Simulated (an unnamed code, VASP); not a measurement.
# Be3ZnSe4: VASP beside the unnamed code

Contents of INCAR:

```
PREC     = Accurate       # precision mode
ENCUT    = 600            # plane-wave cutoff, eV
EDIFF    = 1E-7           # SCF threshold, eV
ISMEAR   = 0              # smearing method
SIGMA    = 0.02           # smearing width, eV
LREAL    = F              # projectors in reciprocal space
LASPH    = T              # aspherical terms in the spheres
NELM     = 100            # most SCF steps
ALGO     = Normal         # electronic algorithm
ISIF     = 3              # what is computed and relaxed
LWAVE    = F              # write WAVECAR
LCHARG   = F              # write CHGCAR
GGA      = PE             # functional
IBRION   = 2              # ionic algorithm
NSW      = 100            # ionic steps
EDIFFG   = -0.01          # ionic threshold
```

KPOINTS

```
regular mesh
0
Gamma
  6 6 6
```

POSCAR

```
Be3ZnSe4
1.0
   -2.6612686324      2.6612686324      5.2918828334
    2.6612686324     -2.6612686324      5.2918828334
    2.6612686324      2.6612686324     -5.2918828334
Be Zn Se
3 1 4
Direct
    0.5000000000      0.5000000000      0.0000000000
    0.7500000000      0.2500000000      0.5000000000
    0.2500000000      0.7500000000      0.5000000000
    0.0000000000      0.0000000000      0.0000000000
    0.1348297605      0.1348297605      0.5328514357
    0.6019783248      0.6019783248      0.4671485643
    0.3980216752      0.8651702395      0.0000000000
    0.8651702395      0.3980216752      0.0000000000
```

Input for the unnamed code:

```yaml
crystal:
  lattice:
    - [-2.6612686324, 2.6612686324, 5.2918828334]
    - [2.6612686324, -2.6612686324, 5.2918828334]
    - [2.6612686324, 2.6612686324, -5.2918828334]
  atoms:
    - { symbol: Be, position: [0.5, 0.5, 0.0] }
    - { symbol: Be, position: [0.75, 0.25, 0.5] }
    - { symbol: Be, position: [0.25, 0.75, 0.5] }
    - { symbol: Zn, position: [0.0, 0.0, 0.0] }
    - { symbol: Se, position: [0.1348297605, 0.1348297605, 0.5328514357] }
    - { symbol: Se, position: [0.6019783248, 0.6019783248, 0.4671485643] }
    - { symbol: Se, position: [0.3980216752, 0.8651702395, 0.0] }
    - { symbol: Se, position: [0.8651702395, 0.3980216752, 0.0] }
basis:
  ecutwfc: 420
kpoints:
  mp_grid: { grid: [6, 6, 6] }
hamiltonian:
  xc: pbe
scf:
  occupations: { method: gaussian, width: 0.02 }
output:
  forces: true
  stress: true
  eigenvalues: true
relax:
  adjacent_minimum: "off"
  f_tol: 0.01
  max_steps: 80
  cell: { stress_tol: 0.05 }
```

Alike in both runs: task relaxation of cell and atoms; functional PBE; k mesh 6 × 6 × 6; occupations gaussian, width 0.02 eV; no spin polarisation.

|  | VASP | unnamed code |
| --- | --- | --- |
| version | VASP 6.6.1 | unnamed code |
| potentials or method | VASP PAW PBE potentials, release 64 (Be, Zn, Se) | scalar-relativistic, plane waves, PAW |
| plane-wave cutoff (eV) | 600 | 420 |
| valence electrons in the cell | 42 | 82 |

|  | VASP | unnamed code | unnamed code less VASP |
| --- | --- | --- | --- |
| gap on the k mesh at the Fermi level, each at its own relaxed structure (eV) | 2.73 | 2.74 | +0.004 |
| relaxed volume (Å³/atom) | 18.82 | 18.76 | -0.066 |
| relaxed length of the cell vector where the two differ most in proportion (Å) | 6.504 | 6.500 | -0.0048 |

VASP's potentials hold 42 valence electrons a cell and the unnamed code's 82, so a difference there can come from the potentials and not from the codes.

Cost of the runs:

- unnamed code: 30 s of wall time on 1 thread of an Intel Xeon 6975P-C (Granite Rapids), started by `dft run input.yaml --threads 1 --pin off --max-ram 2560MiB --backend cpu --events-out ev --progress --plain --runs-dir out`.

Each time is that of a single run on a host shared with other jobs, which can slow it. The unnamed code's time covers its whole relaxation, of 3 steps. The unnamed code was a development build. These times show the scale of the cost.
